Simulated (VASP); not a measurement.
# Nb (Im-3m) in VASP: further runs, part 3 of 3

VASP 6.6.1.

### 5 Relaxation of cell and atoms, PBE

This run uses another cell than the first one, of 17.14 Å³/atom, 0.946 times its volume.

Contents of INCAR:

```
SYSTEM = Nb
PREC = Accurate ; ENCUT = 600
EDIFF = 1E-6 ; ISMEAR = -1
SIGMA = 0.08 ; LREAL = .FALSE.
LASPH = .TRUE. ; NELM = 60
ALGO = Normal ; ISIF = 3
LWAVE = .FALSE. ; LCHARG = .FALSE.
GGA = PE ; IBRION = 2
NSW = 100 ; EDIFFG = -0.005
```

Contents of KPOINTS:

```
regular mesh
0
G
  16 16 16
  0 0 0
```

Contents of POSCAR:

```
Nb
1.0
   -1.6242937642      1.6242937642      1.6242937642
    1.6242937642     -1.6242937642      1.6242937642
    1.6242937642      1.6242937642     -1.6242937642
Nb
1
Direct
    0.0000000000      0.0000000000      0.0000000000
```

Potentials or basis: VASP PAW PBE potentials, release 64 (Nb_sv).

Launch:

```bash
> cat potpaw_PBE.64/Nb_sv/POTCAR > POTCAR
> mpirun -np 1 vasp_std > vasp.out
```

OUTCAR:

```text
SYSTEM = Nb
   PREC = Accurate
   ENCUT = 600
   EDIFF = 1E-6
   ISMEAR = -1
   LREAL = .FALSE.
   LASPH = .TRUE.
   NELM = 60
   ISIF = 3
   GGA = PE
   IBRION = 2
   NSW = 100
   EDIFFG = -0.005

 ion  position               nearest neighbor table
   1  0.000  0.000  0.000-

  LATTYP: Found a body centered cubic cell.
 ALAT       =     3.2485875284

  Lattice vectors:

 A1 = (  -1.6242937642,   1.6242937642,   1.6242937642)
 A2 = (   1.6242937642,  -1.6242937642,   1.6242937642)
 A3 = (   1.6242937642,   1.6242937642,  -1.6242937642)

Analysis of symmetry for initial positions (statically):
=====================================================================
 Subroutine PRICEL returns:
 Original cell was already a primitive cell.

 Routine SETGRP: Setting up the symmetry group for a
 body centered cubic supercell.

 Subroutine GETGRP returns: Found 48 space group operations
 (whereof 48 operations were pure point group operations)
 out of a pool of 48 trial point group operations.

The static configuration has the point symmetry O_h .

Analysis of symmetry for dynamics (positions and initial velocities):
=====================================================================
 Subroutine PRICEL returns:
 Original cell was already a primitive cell.

 Routine SETGRP: Setting up the symmetry group for a
 body centered cubic supercell.

 Subroutine GETGRP returns: Found 48 space group operations
 (whereof 48 operations were pure point group operations)
 out of a pool of 48 trial point group operations.

The dynamic configuration has the point symmetry O_h .

 Subroutine INISYM returns: Found 48 space group operations
 (whereof 48 operations are pure point group operations),
 and found     1 'primitive' translations

----------------------------------------------------------------------------------------

                                     Primitive cell

  volume of cell :      17.1417

  direct lattice vectors                    reciprocal lattice vectors
    -1.624293764  1.624293764  1.624293764     0.000000000  0.307826091  0.307826091
     1.624293764 -1.624293764  1.624293764     0.307826091  0.000000000  0.307826091
     1.624293764  1.624293764 -1.624293764     0.307826091  0.307826091  0.000000000

  length of vectors
     2.813359326  2.813359326  2.813359326     0.435331833  0.435331833  0.435331833

  position of ions in fractional coordinates (direct lattice)
     0.000000000  0.000000000  0.000000000

  ion indices of the primitive-cell ions
   primitive index   ion index
                 1           1

----------------------------------------------------------------------------------------

 KPOINTS: regular mesh

Automatic generation of k-mesh.
 Grid dimensions read from file:
 generate k-points for:   16   16   16

 Generating k-lattice:

  Cartesian coordinates                     Fractional coordinates (reciprocal lattice)
     0.000000000  0.019239131  0.019239131     0.062500000  0.000000000  0.000000000
     0.019239131  0.000000000  0.019239131     0.000000000  0.062500000  0.000000000
     0.019239131  0.019239131  0.000000000     0.000000000  0.000000000  0.062500000

  Length of vectors
     0.027208240  0.027208240  0.027208240

  Shift w.r.t. Gamma in fractional coordinates (k-lattice)
     0.000000000  0.000000000  0.000000000

 Subroutine IBZKPT returns following result:
 ===========================================

 Found    145 irreducible k-points:

 Following reciprocal coordinates:
            Coordinates               Weight
  0.000000  0.000000  0.000000      1.000000
  0.062500  0.000000  0.000000     12.000000
  0.125000  0.000000  0.000000     12.000000
  0.187500  0.000000  0.000000     12.000000
  0.250000  0.000000  0.000000     12.000000
  0.312500  0.000000  0.000000     12.000000
[... 16 lines left out ...]
  0.187500  0.187500  0.000000     24.000000
  0.250000  0.187500  0.000000     48.000000
 [... further k-points ...]
   k-points           NKPTS =    145   k-points in BZ     NKDIM =    145   number of bands    NBANDS=     10
   number of dos      NEDOS =    301   number of ions     NIONS =      1
   total plane-waves  NPLWV =  13824
   dimension x,y,z NGX =    24 NGY =   24 NGZ =   24
   dimension x,y,z NGXF=    48 NGYF=   48 NGZF=   48
   ions per type =               1
   NGX,Y,Z   is equivalent  to a cutoff of  14.18, 14.18, 14.18 a.u.
   NGXF,Y,Z  is equivalent  to a cutoff of  28.36, 28.36, 28.36 a.u.
 SYSTEM =  Nb
   PREC   = accura    normal or accurate (medium, high low for compatibility)
   ISTART =      0    job   : 0-new  1-cont  2-samecut
   ICHARG =      2    charge: 1-file 2-atom 10-const
   ISPIN  =      1    spin polarized calculation?
   LNONCOLLINEAR =      F non collinear calculations
   LSORBIT =      F    spin-orbit coupling
   LASPH  =      T    aspherical Exc in radial PAW
   ENCUT  =  600.0 eV  44.10 Ry    6.64 a.u.   5.62  5.62  5.62*2*pi/ulx,y,z
   NELM   =     60;   NELMIN=  2; NELMDL= -5     # of ELM steps
   EDIFF  = 0.1E-05   stopping-criterion for ELM
   LREAL  =      F    real-space projection
   EDIFFG = -.5E-02   stopping-criterion for IOM
   NSW    =    100    number of steps for IOM
   IBRION =      2    ionic relax: 0-MD 1-quasi-New 2-CG
   NFREE  =      1    steps in history (QN), initial steepest desc. (CG)
   ISIF   =      3    stress and relaxation
   ISYM   =      2    0-nonsym 1-usesym 2-fastsym
   POTIM  = 0.5000    time-step for ionic-motion
   TEBEG  =    0.0;   TEEND  =   0.0 temperature during run
   PSTRESS=    0.0 pullay stress
   NELECT =      13.0000    total number of electrons
   NUPDOWN=      -1.0000    fix difference up-down
   EMIN   =  10.00;   EMAX   =-10.00  energy-range for DOS
   EFERMI =   0.00;   METHOD = LEGACY
   ISMEAR =    -1;   SIGMA  =   0.08  broadening in eV -4-tet -1-fermi 0-gaus
   EFERMI_NEDOS =   21; number of points for ismear=-14 and -15
   IALGO  =     38    algorithm
   IMIX   =      4    mixing-type and parameters
     AMIX     =   0.40;   BMIX     =  1.00
     AMIX_MAG =   1.60;   BMIX_MAG =  1.00
  volume/ion in A,a.u.               =      17.14       115.68
  Fermi-wavevector in a.u.,A,eV,Ry     =   1.492925  2.821219 30.325013  2.228826
  Thomas-Fermi vector in A             =   2.605391
   LORBIT       =      0    0 simple, 1 ext, 2 COOP (PROOUT), +10 PAW based schemes
   GGA     = PE    functional components
   LHFCALC =     F    Hartree Fock is set to
   AEXX    =    0.0000 exact exchange contribution
   IVDW    =     0    specifies the selected vdW correction
   LEPSILON=     F    determine dielectric tensor
   LRPA    =     F    only Hartree local field effects (RPA)
 conjugate gradient relaxation of ions
 non-spin polarized calculation
  energy-cutoff  :      600.00
  volume of cell :       17.14
 maximum number of plane-waves:       603
   NGX = 11   NGY = 11   NGZ = 11

--------------------------------------- Ionic step        1  -------------------------------------------

 number of electron      13.0000001 magnetization

 Free energy of the ion-electron system (eV)
  ---------------------------------------------------
  ext. energy  EPLUGINS =         0.00000000
  ---------------------------------------------------
  free energy    TOTEN  =       -10.20299080 eV

  energy without entropy =      -10.17446729  energy(sigma->0) =      -10.18872905

------------------------ aborting loop because EDIFF is reached ----------------------------------------

  FORCE on cell =-STRESS in cart. coord.  units (eV):
  Direction    XX          YY          ZZ          XY          YZ          ZX
  --------------------------------------------------------------------------------------
  -------------------------------------------------------------------------------------
  Total        1.0999622      1.0999622      1.0999622      0.0000000     -0.0000000     -0.0000000
  in kB      102.8098265    102.8098265    102.8098265      0.0000000     -0.0000000     -0.0000000
  external PRESSURE =     102.8098265 kB  Pullay stress =       0.0000000 kB
[... 22 lines left out ...]
--------------------------------------- Ionic step        2  -------------------------------------------

 number of electron      13.0000001 magnetization

 E-fermi :   9.7864     XC(G=0): -11.9636

 val. band max:        9.7825879801   @ k =  -0.3750   0.5000   0.0625
 cond. band min:       9.7916965154   @ k =  -0.3750   0.5000   0.1875
 fundamental gap:      0.0091085353
 Fermi energy:         9.7864156943

 k-point     1 :       0.0000    0.0000    0.0000
  band No.  band energies     occupation
      1     -44.7566      2.00000
      2     -20.2445      2.00000
      3     -20.2445      2.00000
      4     -20.2445      2.00000
      5       4.0466      2.00000
      6      10.1531      0.02024
      7      10.1531      0.02024
      8      10.1531      0.02024
      9      12.7258      0.00000
     10      12.7258      0.00000
[... 368 lines left out ...]
--------------------------------------- Ionic step        4  -------------------------------------------

 number of electron      13.0000000 magnetization

 Free energy of the ion-electron system (eV)
  ---------------------------------------------------
  ext. energy  EPLUGINS =         0.00000000
  ---------------------------------------------------
  free energy    TOTEN  =       -10.23227312 eV

  energy without entropy =      -10.20136627  energy(sigma->0) =      -10.21681969

 E-fermi :  11.1249     XC(G=0): -12.4743

 val. band max:       11.1152217653   @ k =  -0.3125   0.3125   0.0625
 cond. band min:      11.1267709510   @ k =  -0.1250   0.1875   0.0625
 fundamental gap:      0.0115491857
 Fermi energy:        11.1249145396

 k-point     1 :       0.0000    0.0000    0.0000
  band No.  band energies     occupation
      1     -43.2579      2.00000
      2     -18.5659      2.00000
      3     -18.5659      2.00000
      4     -18.5659      2.00000
      5       5.1737      2.00000
      6      11.4821      0.02275
      7      11.4821      0.02275
      8      11.4821      0.02275
      9      14.3752      0.00000
     10      14.3752      0.00000
[... 327 lines left out ...]
  FREE ENERGIE OF THE ION-ELECTRON SYSTEM (eV)
  ---------------------------------------------------
  free  energy   TOTEN  =       -10.2322731200 eV

  energy  without entropy=      -10.2013662663  energy(sigma->0) =      -10.21681969

 reached required accuracy - stopping structural energy minimisation
```

CONTCAR:

```text
Nb
   1.00000000000000
    -1.6540043004422682    1.6540043004422682    1.6540043004422682
     1.6540043004422682   -1.6540043004422682    1.6540043004422682
     1.6540043004422682    1.6540043004422682   -1.6540043004422682
  Nb
     1
Direct
     0.0000000000000000    0.0000000000000000    0.0000000000000000

  0.00000000E+00  0.00000000E+00  0.00000000E+00
```

Wall time 30 s (1 thread of Intel Xeon 6975P-C (Granite Rapids), shared host); peak memory 0.16 GiB.

What came out:

```
Free energy                            : -10.2323 eV
Relaxed volume                         : 18.10 Å³/atom
Relaxed cell                           : a = 2.865 Å, b = 2.865 Å, c = 2.865 Å, α = 109.47°, β = 109.47°, γ = 109.47°
Space group after relaxing (to 0.05 Å) : Im-3m (No. 229)
Energy gained by relaxing              : 29.3 meV/atom
Ionic steps                            : 4
Pressure after relaxing                : 0.0 GPa
```

The path:
```tsv
step	energy change (eV)	largest force (eV/Å)	pressure (GPa)	volume (Å³)
1	0.0000	0.0000	10.28	17.14
2	0.0628	0.0000	-14.14	20.02
3	-0.0293	0.0000	-0.28	18.13
4	-0.0293	0.0000	-0.03	18.10
```

Final structure:
```yaml
crystal:
  lattice:
    - [-1.65400, 1.65400, 1.65400]
    - [1.65400, -1.65400, 1.65400]
    - [1.65400, 1.65400, -1.65400]
  atoms:
    - { symbol: Nb, position: [0.00000, 0.00000, 0.00000] }
```

### 6 Single point, PBE, non-collinear spin, zero start, spin-orbit coupling

Contents of INCAR:

```
PREC = Accurate
ENCUT = 520
EDIFF = 1E-6
ISMEAR = -1
SIGMA = 0.08
LREAL = False
LASPH = True
NELM = 150
ALGO = Normal
ISIF = 2
LWAVE = False
LCHARG = True
MAGMOM = 0 0 0
LORBIT = 11
LSORBIT = True
GGA_COMPAT = False
LORBMOM = True
LMAXMIX = 4
GGA = PE
LVHAR = True
NBANDS = 24
```

Contents of KPOINTS:

```
Automatic mesh
0
Gamma
  16 16 16
```

Contents of POSCAR:

```
Nb
1.0
   -1.6549121188      1.6549121188      1.6549121188
    1.6549121188     -1.6549121188      1.6549121188
    1.6549121188      1.6549121188     -1.6549121188
Nb
1
Direct
    0.0000000000      0.0000000000      0.0000000000
```

Potentials or basis: VASP PAW PBE potentials, release 64 (Nb_sv).

Launch:

```bash
> cat potpaw_PBE.64/Nb_sv/POTCAR > POTCAR
> mpirun -np 1 vasp_ncl > vasp.out
```

OUTCAR:

```text
PREC = Accurate
   ENCUT = 520
   EDIFF = 1E-6
   ISMEAR = -1
   LREAL = False
   LASPH = True
   NELM = 150
   ISIF = 2
   LORBIT = 11
   LSORBIT = True
   GGA = PE

 ion  position               nearest neighbor table
   1  0.000  0.000  0.000-

  LATTYP: Found a body centered cubic cell.
 ALAT       =     3.3098242376

  Lattice vectors:

 A1 = (  -1.6549121188,   1.6549121188,   1.6549121188)
 A2 = (   1.6549121188,  -1.6549121188,   1.6549121188)
 A3 = (   1.6549121188,   1.6549121188,  -1.6549121188)

Analysis of symmetry for initial positions (statically):
=====================================================================
 Subroutine PRICEL returns:
 Original cell was already a primitive cell.

 Routine SETGRP: Setting up the symmetry group for a
[... 892 lines left out ...]
 ----------------------------------------
            0.000   0.000   0.000

 Spin-Orbit-Coupling matrix elements

 Ion:    1  E_soc:     -0.1756281
 l=   1
     0.0000000    -0.0268831    -0.0268831
    -0.0268831     0.0000000    -0.0268831
    -0.0268831    -0.0268831     0.0000000
 l=   2
     0.0000000    -0.0006315     0.0000000    -0.0006315    -0.0017568
    -0.0006315     0.0000000    -0.0013176    -0.0006315    -0.0004392
     0.0000000    -0.0013176     0.0000000    -0.0013176     0.0000000
    -0.0006315    -0.0006315    -0.0013176     0.0000000    -0.0004392
    -0.0017568    -0.0004392     0.0000000    -0.0004392     0.0000000
 l=   3
     0.0000000     0.0000000     0.0000000     0.0000000     0.0000000     0.0000000     0.0000000
     0.0000000     0.0000000     0.0000000     0.0000000     0.0000000     0.0000000     0.0000000
     0.0000000     0.0000000     0.0000000     0.0000000     0.0000000     0.0000000     0.0000000
     0.0000000     0.0000000     0.0000000     0.0000000     0.0000000     0.0000000     0.0000000
     0.0000000     0.0000000     0.0000000     0.0000000     0.0000000     0.0000000     0.0000000
     0.0000000     0.0000000     0.0000000     0.0000000     0.0000000     0.0000000     0.0000000
     0.0000000     0.0000000     0.0000000     0.0000000     0.0000000     0.0000000     0.0000000

 total charge

# of ion       s       p       d       tot
------------------------------------------
    1        2.220   5.997   2.501  10.718

 magnetization (x)

# of ion       s       p       d       tot
------------------------------------------
    1        0.000   0.000   0.000   0.000

 magnetization (y)

# of ion       s       p       d       tot
------------------------------------------
    1       -0.000   0.000  -0.000  -0.000

 magnetization (z)

# of ion       s       p       d       tot
------------------------------------------
    1       -0.000   0.000  -0.000  -0.000
```

OSZICAR:

```text
N       E                     dE             d eps       ncg     rms          rms(c)
DAV:   1     0.149220568339E+03    0.14922E+03   -0.70661E+03  6960   0.114E+03
DAV:   2    -0.147422271489E+01   -0.15069E+03   -0.14519E+03  7608   0.448E+02
DAV:   3    -0.103541260194E+02   -0.88799E+01   -0.85723E+01 12720   0.871E+01
DAV:   4    -0.107354677183E+02   -0.38134E+00   -0.37533E+00  9552   0.138E+01
DAV:   5    -0.107444725569E+02   -0.90048E-02   -0.90001E-02 10440   0.236E+00    0.705E+00
DAV:   6    -0.103569998667E+02    0.38747E+00   -0.54097E-01 10376   0.979E+00    0.243E+00
DAV:   7    -0.103146428169E+02    0.42357E-01   -0.22195E-01 11728   0.570E+00    0.106E+00
DAV:   8    -0.103199214563E+02   -0.52786E-02   -0.12555E-02  9544   0.133E+00    0.785E-01
DAV:   9    -0.103208059316E+02   -0.88448E-03   -0.27438E-03  9880   0.682E-01    0.103E-01
DAV:  10    -0.103207233977E+02    0.82534E-04   -0.40100E-04 10824   0.228E-01    0.255E-02
DAV:  11    -0.103207149818E+02    0.84159E-05   -0.11692E-05  9680   0.485E-02    0.764E-03
DAV:  12    -0.103207122322E+02    0.27495E-05   -0.91171E-07  7880   0.958E-03    0.256E-03
DAV:  13    -0.103207119273E+02    0.30489E-06   -0.12952E-07  4704   0.510E-03
   1 F= -.10320712E+02 E0= -.10305175E+02  d E =-.310741E-01  mag=    -0.0000     0.0000     0.0000
```

It took 54 s on 1 thread of Intel Xeon 6975P-C (Granite Rapids), shared host; peak memory 0.24 GiB.

What came out:

* Free energy: -10.3207 eV
* Pressure: -0.3 GPa
* Net moment: 0.00 μB per cell
* Valence electrons inside the program's atomic spheres: Nb 10.72

Moments on the atoms (μB; x, y, z):
```
Nb  0.00 0.00 0.00
```

### 7 Summary

```tsv
task	level	potentials or basis	spin	cell	cutoff (eV)	gap on the mesh (eV)	pressure (GPa)
single point	PBE	VASP PAW PBE potentials, release 64 (Nb_sv)	off	a = 2.866 Å, angles 109.5°, 1 atom	520	none	-0.3
single point	LDA	VASP PAW LDA potentials, release 64 (Nb_sv)	off	a = 2.866 Å, angles 109.5°, 1 atom	520	none	-10.0
relaxation of cell and atoms	PBE	VASP PAW PBE potentials, release 64 (Nb_sv)	off	relaxed from a = 2.813 Å, angles 109.5°, 1 atom	600	none	0.0
single point	PBE	VASP PAW PBE potentials, release 64 (Nb_sv)	non-collinear, zero start, SOC	a = 2.866 Å, angles 109.5°, 1 atom	520	-	-0.3
```

Alike in all rows: k mesh 16 × 16 × 16; smearing fermi-dirac 0.08 eV.

Absolute energies hang on the potentials; compare differences alone.
